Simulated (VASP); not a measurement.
Here is a VASP 6.6.1 calculation.

File POSCAR:

```
GaN
1.0
    0.0806624313      2.3296149756      2.3296149756
    2.3296149756      0.0806624313      2.3296149756
    2.3296149756      2.3296149756      0.0806624313
Ga N
1 1
Direct
    0.0016009285      0.0016009285      0.0016009285
    0.2483990715      0.2483990715      0.2483990715
```

The input INCAR.step1:

```
SYSTEM = GaN
PREC = Accurate
ENCUT = 1460
ISMEAR = 0
SIGMA = 0.01
LREAL = .FALSE.
LASPH = .TRUE.
NELM = 120
NBANDS = 16
GGA = PE
ALGO = Normal
EDIFF = 1E-5
LWAVE = .TRUE.
LCHARG = .FALSE.
GGA_COMPAT = .FALSE.
```

INCAR.step2

```
SYSTEM = GaN
PREC = Accurate
ENCUT = 1460
EDIFF = 1E-6
ISMEAR = 0
SIGMA = 0.01
LREAL = .FALSE.
LASPH = .TRUE.
NELM = 120
ALGO = Normal
ISIF = 2
LWAVE = .FALSE.
LCHARG = .FALSE.
METAGGA = R2SCAN
LMIXTAU = .TRUE.
NBANDS = 16
ISTART = 1
GGA_COMPAT = .FALSE.
```

The input KPOINTS:

```
regular mesh
0
G
  10 10 10
  0 0 0
```

Potentials or basis: VASP PAW PBE potentials, release 64 (Ga_d, N_h).

Launch:

```console
$ cat potpaw_PBE.64/Ga_d/POTCAR potpaw_PBE.64/N_h/POTCAR > POTCAR
$ cp INCAR.step1 INCAR
$ mpirun -np 1 vasp_std > vasp.out
$ cp INCAR.step2 INCAR
$ mpirun -np 1 vasp_std > vasp.out
```

Question: Estimate the pressure.

Answer: -8.0 GPa.

Question: Predict the band gap on the k mesh.

Answer: 1.63 eV.

Stress tensor (GPa, compression positive):
```
-8.00 -5.42 -5.42
-5.42 -8.00 -5.42
-5.42 -5.42 -8.00
```

Caveat: the cell differs from its parent crystal (strain along [111] +5.4%); the cell stands under tension; the structure was generated, so it needn't be the stable form of GaN; the PAW data sets were made with another functional, which shifts forces and pressure a little.

Time and hardware: the r2SCAN single point behind this (2 atoms in its input) took 6.5 min (wall time) on one MPI rank of Intel Xeon 6975P-C (Granite Rapids). The host was shared, so the time is rough.
